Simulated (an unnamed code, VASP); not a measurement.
Given: the input of a run of VASP 6.6.1 on Cr.

File INCAR:

```
SYSTEM = Cr
PREC = Accurate
ENCUT = 520
EDIFF = 1E-6
ISMEAR = -1
SIGMA = 0.05
LREAL = .False.
LASPH = .True.
NELM = 150
ALGO = Normal
ISIF = 2
LWAVE = .False.
LCHARG = .True.
ISPIN = 2
MAGMOM = 2.25 2.25
LORBIT = 11
NUPDOWN = 4.5
LMAXMIX = 4
GGA = PS
LELF = .True.
LVHAR = .True.
NBANDS = 23
```

File KPOINTS:

```
regular mesh
0
Gamma
  9 9 5
  0 0 0
```

Contents of POSCAR:

```
Cr
1.0
    2.7140000000      0.0000000000      0.0000000000
   -1.3570000000      2.3503929459      0.0000000000
    0.0000000000      0.0000000000      4.4100000000
Cr
2
Direct
    0.6666666667      0.3333333333      0.7500000000
    0.3333333333      0.6666666667      0.2500000000
```

Potentials or basis: VASP PAW PBE potentials, release 64 (Cr_pv).

Launch:

```console
$ cat potpaw_PBE.64/Cr_pv/POTCAR > POTCAR
$ mpirun -np 1 vasp_std > vasp.out
```

Set up the same calculation for the unnamed code. Potentials there: unnamed-code PAW.

As run (the cutoff follows the program's own potentials):

Contents of input.yaml:

```yaml
crystal:
  lattice:
    - [2.714, 0.0, 0.0]
    - [-1.357, 2.3503929459, 0.0]
    - [0.0, 0.0, 4.41]
  atoms:
    - { symbol: Cr, position: [0.6666666667, 0.3333333333, 0.75], spin: 2.25 }
    - { symbol: Cr, position: [0.3333333333, 0.6666666667, 0.25], spin: 2.25 }
hamiltonian:
  xc: pbesol
  pseudopotentials: { kind: paw }
magnetization:
  spin_polarized: true
  initial_magnetization: 4.5
  spin_locking: { lock_magnetization: hard }
kpoints:
  mp_grid: { grid: [9, 9, 5] }
scf:
  occupations: { method: fermi_dirac, width: 0.05 }
  lower_state_search: "off"
output:
  forces: true
  stress: true
  eigenvalues: true
```

Potentials or basis: unnamed-code PAW.

Command:

```sh
$ dft run input.yaml --threads 2 --pin off --max-ram 5632MiB --backend cpu --events-out ev --progress --plain --runs-dir out
```

Both were run:

|  | VASP | unnamed code | unnamed code less VASP |
| --- | --- | --- | --- |
| pressure (GPa) | -15.8 | -15.6 | +0.19 |
| traceless stress, the component that is largest in VASP (GPa) | -4.55 | -4.60 | -0.052 |
| net moment per atom (μB) | 2.25 | 2.25 | 0.000 |
| size of the moment on the site where the two differ most (μB) | 2.08 | 2.06 | -0.021 |

VASP's potentials were made for PBE, not for PBEsol. Site moments also hang on the region over which each program counts them. With one functional, cell and mesh, what is left measures potentials, basis and numerics. VASP's potentials hold 24 valence electrons a cell and the unnamed code's 28, so a difference there can come from the potentials and not from the codes.

Cost of the runs:

- unnamed code: 1.5 s of wall time on 2 threads of an Arm Neoverse V1, started by `dft run input.yaml --threads 2 --pin off --max-ram 5632MiB --backend cpu --events-out ev --progress --plain --runs-dir out`.

Each time is that of a single run on a host shared with other jobs, which can slow it. A time includes anything else that the run computed. The unnamed code was a development build.
